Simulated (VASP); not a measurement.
Here is a VASP 6.6.1 calculation.

File INCAR:

```
PREC     = Accurate       # precision mode
ENCUT    = 600            # plane-wave cutoff, eV
EDIFF    = 1E-6           # SCF threshold, eV
ISMEAR   = 0              # smearing method
SIGMA    = 0.15           # smearing width, eV
LREAL    = False          # projectors in reciprocal space
LASPH    = True           # aspherical terms in the spheres
NELM     = 120            # most SCF steps
ALGO     = Normal         # electronic algorithm
ISIF     = 2              # what is computed and relaxed
LWAVE    = False          # write WAVECAR
LCHARG   = False          # write CHGCAR
GGA      = PE             # functional
NBANDS   = 32             # bands
GGA_COMPAT= False
```

File KPOINTS:

```
Automatic mesh
0
Gamma
  3 3 2
```

POSCAR

```
Mg3SnO4
1.0
    4.7600372552      0.0000000030      0.0000000000
   -2.3800186302      4.1223131845      0.0000000000
    0.0000000000      0.0000000000      9.0634227031
Mg Sn O
3 1 4
Direct
    0.0000000000      0.0000000000      0.8050454092
    0.0000000000      0.0000000000      0.1949545908
    0.3333333333      0.6666666667      0.5000000000
    0.0000000000      0.0000000000      0.5000000000
    0.3333333333      0.6666666667      0.0699249293
    0.3333333333      0.6666666667      0.9300750707
    0.6666666667      0.3333333333      0.5000000000
    0.0000000000      0.0000000000      0.0000000000
```

Potentials or basis: VASP PAW PBE potentials, release 64 (Mg, Sn_d, O).

The run is started by

```bash
$ cat potpaw_PBE.64/Mg/POTCAR potpaw_PBE.64/Sn_d/POTCAR potpaw_PBE.64/O/POTCAR > POTCAR
$ mpirun -np 1 vasp_std > vasp.out
```

Question: What does it give for the pressure?

Answer: 0.1 GPa.

Question: Estimate the largest force.

Answer: 0.638 eV/Å.

Question: Predict the band gap on the k mesh.

Answer: Zero (bands 22 and 23 overlap by 0.07 eV).

Forces on the atoms (eV/Å):
```
Mg   0.000  0.000  0.003
Mg   0.000  0.000 -0.003
Mg   0.000  0.000  0.000
Sn   0.000  0.000  0.000
O    0.000  0.000  0.638
O    0.000  0.000 -0.638
O    0.000  0.000  0.000
O    0.000  0.000  0.000
```

Caveat: the k points lie up to 0.51 Å⁻¹ apart; semilocal functionals underestimate gaps, and a narrow one can read as zero; spin-orbit coupling is left out, which moves the levels of the heavy elements.

Cost: the PBE single point behind this (8 atoms in its input) needed 74 s on one MPI rank of Intel Xeon (Emerald Rapids). The host was shared, so the time is rough.
